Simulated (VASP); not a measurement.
# NbBr (Fm-3m) in VASP: single point with r2SCAN

Aim: the single point of NbBr with r2SCAN.

All numbers are computed with VASP 6.6.1; they aren't measurements. Logs are shortened: lines on timing, memory, paths and dates and some standing lists are left out, and cuts for length are marked.

## Step 1: The cell of the first run

The structure is cubic, space group Fm-3m (No. 225). Conventional cell: a = 5.491 Å, b = 5.491 Å, c = 5.491 Å, α = 90.00°, β = 90.00°, γ = 90.00°. Within 3.6 Å of Nb (site symmetry m-3m) lie 6 Br at 2.75 Å. Br (site symmetry m-3m) has 6 Nb at 2.75 Å within 3.6 Å.

## Step 2: Single point, r2SCAN

The input, POSCAR:

```
NbBr
1.0
    0.0000000000      2.7453220000      2.7453220000
    2.7453220000      0.0000000000      2.7453220000
    2.7453220000      2.7453220000      0.0000000000
Nb Br
1 1
Direct
    0.0000000000      0.0000000000      0.0000000000
    0.5000000000      0.5000000000      0.5000000000
```

The input, INCAR.step1:

```
SYSTEM = NbBr
  ALGO = Normal
  EDIFF = 1E-5
  ENCUT = 550
  GGA = PE
  GGA_COMPAT = .False.
  ISMEAR = -1
  LASPH = .True.
  LCHARG = .False.
  LREAL = .False.
  LWAVE = .True.
  NBANDS = 17
  NELM = 120
  PREC = Accurate
  SIGMA = 0.1
```

The input, INCAR.step2:

```
SYSTEM = NbBr
  ALGO = Normal
  EDIFF = 1E-6
  ENCUT = 550
  GGA_COMPAT = .False.
  ISIF = 2
  ISMEAR = -1
  ISTART = 1
  LASPH = .True.
  LCHARG = .True.
  LELF = .True.
  LMIXTAU = .True.
  LREAL = .False.
  LVHAR = .True.
  LWAVE = .False.
  METAGGA = R2SCAN
  NBANDS = 17
  NELM = 120
  PREC = Accurate
  SIGMA = 0.1
```

The input, KPOINTS:

```
k-points
0
Gamma
  11 11 11
  0 0 0
```

Potentials or basis: VASP PAW PBE potentials, release 64 (Nb_sv, Br).

Started as:

```bash
$ cat potpaw_PBE.64/Nb_sv/POTCAR potpaw_PBE.64/Br/POTCAR > POTCAR
$ cp INCAR.step1 INCAR
$ mpirun -np 1 vasp_std > vasp.out
$ cp INCAR.step2 INCAR
$ mpirun -np 1 vasp_std > vasp.out
```

OUTCAR:

```text
SYSTEM = NbBr
   EDIFF = 1E-6
   ENCUT = 550
   ISIF = 2
   ISMEAR = -1
   ISTART = 1
   LASPH = .True.
   LREAL = .False.
   METAGGA = R2SCAN
   NELM = 120
   PREC = Accurate

 ion  position               nearest neighbor table
   1  0.000  0.000  0.000-   2 2.75   2 2.75   2 2.75   2 2.75   2 2.75   2 2.75
   2  0.500  0.500  0.500-   1 2.75   1 2.75   1 2.75   1 2.75   1 2.75   1 2.75

  LATTYP: Found a face centered cubic cell.
 ALAT       =     5.4906440000

  Lattice vectors:

 A1 = (   0.0000000000,   2.7453220000,   2.7453220000)
 A2 = (   2.7453220000,   0.0000000000,   2.7453220000)
 A3 = (   2.7453220000,   2.7453220000,   0.0000000000)

Analysis of symmetry for initial positions (statically):
=====================================================================
 Subroutine PRICEL returns:
 Original cell was already a primitive cell.

 Routine SETGRP: Setting up the symmetry group for a
 face centered cubic supercell.

 Subroutine GETGRP returns: Found 48 space group operations
 (whereof 48 operations were pure point group operations)
 out of a pool of 48 trial point group operations.

The static configuration has the point symmetry O_h .

Analysis of symmetry for dynamics (positions and initial velocities):
=====================================================================
 Subroutine PRICEL returns:
 Original cell was already a primitive cell.

 Routine SETGRP: Setting up the symmetry group for a
 face centered cubic supercell.

 Subroutine GETGRP returns: Found 48 space group operations
 (whereof 48 operations were pure point group operations)
 out of a pool of 48 trial point group operations.

The dynamic configuration has the point symmetry O_h .

 Subroutine INISYM returns: Found 48 space group operations
 (whereof 48 operations are pure point group operations),
 and found     1 'primitive' translations

----------------------------------------------------------------------------------------

                                     Primitive cell

  volume of cell :      41.3818

  direct lattice vectors                    reciprocal lattice vectors
     0.000000000  2.745322000  2.745322000    -0.182127998  0.182127998  0.182127998
     2.745322000  0.000000000  2.745322000     0.182127998 -0.182127998  0.182127998
     2.745322000  2.745322000  0.000000000     0.182127998  0.182127998 -0.182127998

  length of vectors
     3.882471605  3.882471605  3.882471605     0.315454946  0.315454946  0.315454946

  position of ions in fractional coordinates (direct lattice)
     0.000000000  0.000000000  0.000000000
     0.500000000  0.500000000  0.500000000

  ion indices of the primitive-cell ions
   primitive index   ion index
                 1           1
                 2           2

----------------------------------------------------------------------------------------

 KPOINTS: k-points

Automatic generation of k-mesh.
 Grid dimensions read from file:
 generate k-points for:   11   11   11

 Generating k-lattice:

  Cartesian coordinates                     Fractional coordinates (reciprocal lattice)
    -0.016557091  0.016557091  0.016557091     0.090909091  0.000000000  0.000000000
     0.016557091 -0.016557091  0.016557091     0.000000000  0.090909091  0.000000000
     0.016557091  0.016557091 -0.016557091     0.000000000  0.000000000  0.090909091

  Length of vectors
     0.028677722  0.028677722  0.028677722

  Shift w.r.t. Gamma in fractional coordinates (k-lattice)
     0.000000000  0.000000000  0.000000000

 Subroutine IBZKPT returns following result:
 ===========================================

 Found     56 irreducible k-points:

 Following reciprocal coordinates:
            Coordinates               Weight
  0.000000  0.000000  0.000000      1.000000
  0.090909  0.000000  0.000000      8.000000
  0.181818  0.000000  0.000000      8.000000
  0.272727  0.000000  0.000000      8.000000
  0.363636  0.000000  0.000000      8.000000
  0.454545  0.000000  0.000000      8.000000
[... 16 lines left out ...]
 -0.272727  0.181818  0.000000     24.000000
 -0.181818  0.181818  0.000000     12.000000
 [... further k-points ...]
   k-points           NKPTS =     56   k-points in BZ     NKDIM =     56   number of bands    NBANDS=     17
   number of dos      NEDOS =    301   number of ions     NIONS =      2
   total plane-waves  NPLWV =  27000
   dimension x,y,z NGX =    30 NGY =   30 NGZ =   30
   dimension x,y,z NGXF=    60 NGYF=   60 NGZF=   60
   ions per type =               1   1
   NGX,Y,Z   is equivalent  to a cutoff of  12.85, 12.85, 12.85 a.u.
   NGXF,Y,Z  is equivalent  to a cutoff of  25.69, 25.69, 25.69 a.u.
 SYSTEM =  NbBr
   PREC   = accura    normal or accurate (medium, high low for compatibility)
   ISTART =      1    job   : 0-new  1-cont  2-samecut
   ICHARG =      0    charge: 1-file 2-atom 10-const
   ISPIN  =      1    spin polarized calculation?
   LNONCOLLINEAR =      F non collinear calculations
   LSORBIT =      F    spin-orbit coupling
   LASPH  =      T    aspherical Exc in radial PAW
   ENCUT  =  550.0 eV  40.42 Ry    6.36 a.u.   7.42  7.42  7.42*2*pi/ulx,y,z
   NELM   =    120;   NELMIN=  2; NELMDL=  0     # of ELM steps
   EDIFF  = 0.1E-05   stopping-criterion for ELM
   LREAL  =      F    real-space projection
   EDIFFG = 0.1E-04   stopping-criterion for IOM
   NSW    =      0    number of steps for IOM
   IBRION =     -1    ionic relax: 0-MD 1-quasi-New 2-CG
   NFREE  =      0    steps in history (QN), initial steepest desc. (CG)
   ISIF   =      2    stress and relaxation
   ISYM   =      2    0-nonsym 1-usesym 2-fastsym
   POTIM  = 0.5000    time-step for ionic-motion
   TEBEG  =    0.0;   TEEND  =   0.0 temperature during run
   PSTRESS=    0.0 pullay stress
   NELECT =      20.0000    total number of electrons
   NUPDOWN=      -1.0000    fix difference up-down
   EMIN   =  10.00;   EMAX   =-10.00  energy-range for DOS
   EFERMI =   0.00;   METHOD = LEGACY
   ISMEAR =    -1;   SIGMA  =   0.10  broadening in eV -4-tet -1-fermi 0-gaus
   EFERMI_NEDOS =   21; number of points for ismear=-14 and -15
   IALGO  =     38    algorithm
   IMIX   =      4    mixing-type and parameters
     AMIX     =   0.40;   BMIX     =  1.00
     AMIX_MAG =   1.60;   BMIX_MAG =  1.00
  volume/ion in A,a.u.               =      20.69       139.63
  Fermi-wavevector in a.u.,A,eV,Ry     =   1.284739  2.427804 22.457151  1.650554
  Thomas-Fermi vector in A             =   2.416915
   LORBIT       =      0    0 simple, 1 ext, 2 COOP (PROOUT), +10 PAW based schemes
   METAGGA = R2SCAN    functional components
   LHFCALC =     F    Hartree Fock is set to
   AEXX    =    0.0000 exact exchange contribution
   IVDW    =     0    specifies the selected vdW correction
   LEPSILON=     F    determine dielectric tensor
   LRPA    =     F    only Hartree local field effects (RPA)
 non-spin polarized calculation
  energy-cutoff  :      550.00
  volume of cell :       41.38
 maximum number of plane-waves:      1243
 NGX is ok and might be reduce to    30

 number of electron      20.0000000 magnetization

 Free energy of the ion-electron system (eV)
  ---------------------------------------------------
  ext. energy  EPLUGINS =         0.00000000
  ---------------------------------------------------
  free energy    TOTEN  =       -36.12434467 eV

  energy without entropy =      -36.00681976  energy(sigma->0) =      -36.06558222

 E-fermi :   9.5492     XC(G=0): -11.6153

 val. band max:        9.5482444747   @ k =  -0.3636   0.4545   0.1818
 cond. band min:       9.5511565638   @ k =  -0.1818   0.1818   0.0000
 fundamental gap:      0.0029120891
 Fermi energy:         9.5492312379

 k-point     1 :       0.0000    0.0000    0.0000
  band No.  band energies     occupation
      1     -47.9895      2.00000
      2     -23.4082      2.00000
      3     -23.4082      2.00000
      4     -23.4082      2.00000
      5     -10.3531      2.00000
      6       3.6362      2.00000
[... 9 lines left out ...]
     16      20.2870      0.00000
     17      20.2870      0.00000

 k-point     2 :       0.0909    0.0000    0.0000
  band No.  band energies     occupation
      1     -47.9889      2.00000
      2     -23.4190      2.00000
      3     -23.4090      2.00000
      4     -23.4089      2.00000
      5     -10.2967      2.00000
      6       3.2146      2.00000
[... 9 lines left out ...]
     16      19.7490      0.00000
     17      19.9386      0.00000

 k-point     3 :       0.1818    0.0000    0.0000
  band No.  band energies     occupation
      1     -47.9873      2.00000
      2     -23.4478      2.00000
      3     -23.4110      2.00000
      4     -23.4110      2.00000
      5     -10.1418      2.00000
      6       2.3119      2.00000
[... 9 lines left out ...]
     16      18.8646      0.00000
     17      18.8646      0.00000

 k-point     4 :       0.2727    0.0000    0.0000
  band No.  band energies     occupation
      1     -47.9852      2.00000
      2     -23.4851      2.00000
      3     -23.4138      2.00000
      4     -23.4138      2.00000
      5      -9.9296      2.00000
      6       1.3798      2.00000
[... 9 lines left out ...]
     16      17.4174      0.00000
     17      17.4174      0.00000

 k-point     5 :       0.3636    0.0000    0.0000
  band No.  band energies     occupation
      1     -47.9833      2.00000
      2     -23.5191      2.00000
      3     -23.4163      2.00000
      4     -23.4163      2.00000
      5      -9.7238      2.00000
      6       0.6503      2.00000
[... 9 lines left out ...]
     16      16.0189      0.00000
     17      16.4498      0.00000

 k-point     6 :       0.4545    0.0000    0.0000
  band No.  band energies     occupation
      1     -47.9821      2.00000
      2     -23.5391      2.00000
      3     -23.4178      2.00000
      4     -23.4178      2.00000
      5      -9.5956      2.00000
      6       0.2518      2.00000
[... 9 lines left out ...]
     16      14.9888      0.00000
     17      17.3868      0.00000

 k-point     7 :       0.0909    0.0909    0.0000
  band No.  band energies     occupation
      1     -47.9887      2.00000
      2     -23.4181      2.00000
      3     -23.4114      2.00000
      4     -23.4114      2.00000
      5     -10.2804      2.00000
      6       2.9464      2.00000
[... 9 lines left out ...]
     16      19.5047      0.00000
     17      19.5047      0.00000

 k-point     8 :       0.1818    0.0909    0.0000
  band No.  band energies     occupation
      1     -47.9874      2.00000
      2     -23.4392      2.00000
      3     -23.4149      2.00000
      4     -23.4125      2.00000
      5     -10.1651      2.00000
      6       2.2914      2.00000
[... 9 lines left out ...]
     16      18.6177      0.00000
     17      18.7209      0.00000
[... 203 lines left out ...]
      1     -47.9831      2.00000
      2     -23.4930      2.00000
      3     -23.4280      2.00000
      4     -23.4279      2.00000
      5      -9.8299      2.00000
      6       1.0534      2.00000
[... 9 lines left out ...]
     16      17.1589      0.00000
     17      17.1849      0.00000

 k-point    20 :       0.4545    0.1818    0.0000
  band No.  band energies     occupation
      1     -47.9817      2.00000
      2     -23.5149      2.00000
      3     -23.4345      2.00000
      4     -23.4281      2.00000
      5      -9.6950      2.00000
      6       0.7636      2.00000
[... 9 lines left out ...]
     16      16.6428      0.00000
     17      17.1243      0.00000

 k-point    21 :      -0.4545    0.1818    0.0000
  band No.  band energies     occupation
      1     -47.9810      2.00000
      2     -23.5241      2.00000
      3     -23.4408      2.00000
      4     -23.4254      2.00000
      5      -9.6241      2.00000
      6       0.6013      2.00000
[... 9 lines left out ...]
     16      16.3238      0.00000
     17      16.7941      0.00000

 k-point    22 :      -0.3636    0.1818    0.0000
  band No.  band energies     occupation
      1     -47.9814      2.00000
      2     -23.5187      2.00000
      3     -23.4442      2.00000
      4     -23.4207      2.00000
      5      -9.6433      2.00000
      6       0.6265      2.00000
[... 9 lines left out ...]
     16      16.1379      0.00000
     17      16.4590      0.00000

 k-point    23 :      -0.2727    0.1818    0.0000
  band No.  band energies     occupation
      1     -47.9827      2.00000
      2     -23.5017      2.00000
      3     -23.4422      2.00000
      4     -23.4155      2.00000
      5      -9.7460      2.00000
      6       0.8657      2.00000
[... 9 lines left out ...]
     16      16.1902      0.00000
     17      16.5811      0.00000

 k-point    24 :      -0.1818    0.1818    0.0000
  band No.  band energies     occupation
      1     -47.9845      2.00000
      2     -23.4804      2.00000
      3     -23.4335      2.00000
      4     -23.4114      2.00000
      5      -9.8957      2.00000
      6       1.2906      2.00000
[... 9 lines left out ...]
     16      16.4453      0.00000
     17      17.7538      0.00000

 [... further k-points ...]

------------------------ aborting loop because EDIFF is reached ----------------------------------------

  FORCE on cell =-STRESS in cart. coord.  units (eV):
  Direction    XX          YY          ZZ          XY          YZ          ZX
  --------------------------------------------------------------------------------------
  -------------------------------------------------------------------------------------
  Total       -1.0646642     -1.0646642     -1.0646642     -0.0000000      0.0000000      0.0000000
  in kB      -41.2205093    -41.2205093    -41.2205093     -0.0000000      0.0000000      0.0000000
  external PRESSURE =     -41.2205093 kB  Pullay stress =       0.0000000 kB

 VOLUME and BASIS-vectors are now :
 -----------------------------------------------------------------------------
  energy-cutoff  :      550.00
  volume of cell :       41.38
      direct lattice vectors                 reciprocal lattice vectors
     0.000000000  2.745322000  2.745322000    -0.182127998  0.182127998  0.182127998
     2.745322000  0.000000000  2.745322000     0.182127998 -0.182127998  0.182127998
     2.745322000  2.745322000  0.000000000     0.182127998  0.182127998 -0.182127998

 POSITION                                       TOTAL-FORCE (eV/Angst)
 -----------------------------------------------------------------------------------
      0.00000      0.00000      0.00000        -0.000000      0.000000      0.000000
      2.74532      2.74532      2.74532         0.000000     -0.000000     -0.000000
 -----------------------------------------------------------------------------------
    total drift:                               -0.000000      0.000000      0.000000

  FREE ENERGIE OF THE ION-ELECTRON SYSTEM (eV)
  ---------------------------------------------------
  free  energy   TOTEN  =       -36.1243446707 eV

  energy  without entropy=      -36.0068197624  energy(sigma->0) =      -36.06558222
```

Run time: 3 min. Hardware: 1 thread of Intel Xeon 8481C, shared host; peak memory 0.2 GiB.

What came out:

| Item | Value |
| --- | --- |
| Free energy | -36.1243 eV |
| Pressure | -4.1 GPa |
| Band gap on the k mesh | zero (bands 10 and 11 overlap by 2.24 eV) |

Caveat: the cell stands under tension; the PAW data sets were made with another functional, which shifts forces and pressure a little.
